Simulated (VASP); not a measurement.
Input of a VASP 6.6.1 run:

Contents of INCAR:

```
SYSTEM = MgGa15N15
PREC = Accurate ; ENCUT = 520
EDIFF = 1E-6 ; ISMEAR = -1
SIGMA = 0.01 ; LREAL = Auto
LASPH = .True. ; NELM = 80
ALGO = Normal ; ISIF = 2
LWAVE = .False. ; LCHARG = .False.
GGA = PE ; NBANDS = 157
NELECT = 270.0
```

The input KPOINTS:

```
Automatic mesh
0
Gamma
  2 2 2
  0.5 0.5 0.5
```

Contents of POSCAR:

```
MgGa15N15
1.0
    6.4372426918      0.0000000000      0.0000000000
   -3.2186213459      5.5748157015      0.0000000000
    0.0000000000      0.0000000000     10.4870679887
Ga N Mg
15 15 1
Direct
    0.3366000318      0.1671135678      0.2044621871
    0.1326860221      0.3528080938      0.5124649941
    0.3385280520      0.1686544848      0.7539971970
    0.1637881852      0.3386962789      0.9957075926
    0.3388919493      0.6685354406      0.2476709775
    0.1359364718      0.7835155677      0.5127689766
    0.3424341083      0.6700169405      0.7528561256
    0.1632840614      0.8295163057      0.9952502095
    0.8365592742      0.1636126942      0.2480366229
    0.8278397661      0.1638317735      0.7531361297
    0.6729520719      0.3397813961      0.9959941690
    0.8367391077      0.6734985235      0.2483972936
    0.6730498334      0.8392324954      0.5042584254
    0.8286755681      0.6636783812      0.7532292806
    0.6667976313      0.8362742639      1.0007010602
    0.1687226397      0.3371328876      0.1887002431
    0.3330290055      0.1687594112      0.9435805935
    0.1675380603      0.3323587295      0.6907523000
    0.3388777806      0.6693924469      0.4390567317
    0.1672762912      0.8291853900      0.1886011158
    0.3350598994      0.6697073560      0.9384616243
    0.1689412555      0.8348975494      0.6913544266
    0.8351913934      0.1609588566      0.4348668020
    0.6752673012      0.3386163754      0.1915439696
    0.8328447175      0.1678905530      0.9399692772
    0.6650577634      0.3326343137      0.6927838671
    0.8414080709      0.6854329529      0.4345535609
    0.6677502568      0.8343137948      0.1883418010
    0.8328033881      0.6706106113      0.9399211780
    0.6698939867      0.8348353750      0.6897174436
    0.6766059331      0.3429543438      0.5018762689
```

Potentials or basis: VASP PAW PBE potentials, release 64 (Ga_d, N, Mg).

Launch:

```bash
$ cat potpaw_PBE.64/Ga_d/POTCAR potpaw_PBE.64/N/POTCAR potpaw_PBE.64/Mg/POTCAR > POTCAR
$ mpirun -np 1 vasp_std > vasp.out
```

(1) Estimate the largest force.

Answers

(1) 0.211 eV/Å.

Caveat: the k points lie up to 0.56 Å⁻¹ apart; the cell carries a net charge on a neutralising background, which shifts energy and pressure.

The PBE single point behind this (31 atoms in its input) took 61 min of wall time on one MPI rank of Intel Xeon 8259CL. The host was shared with other jobs.
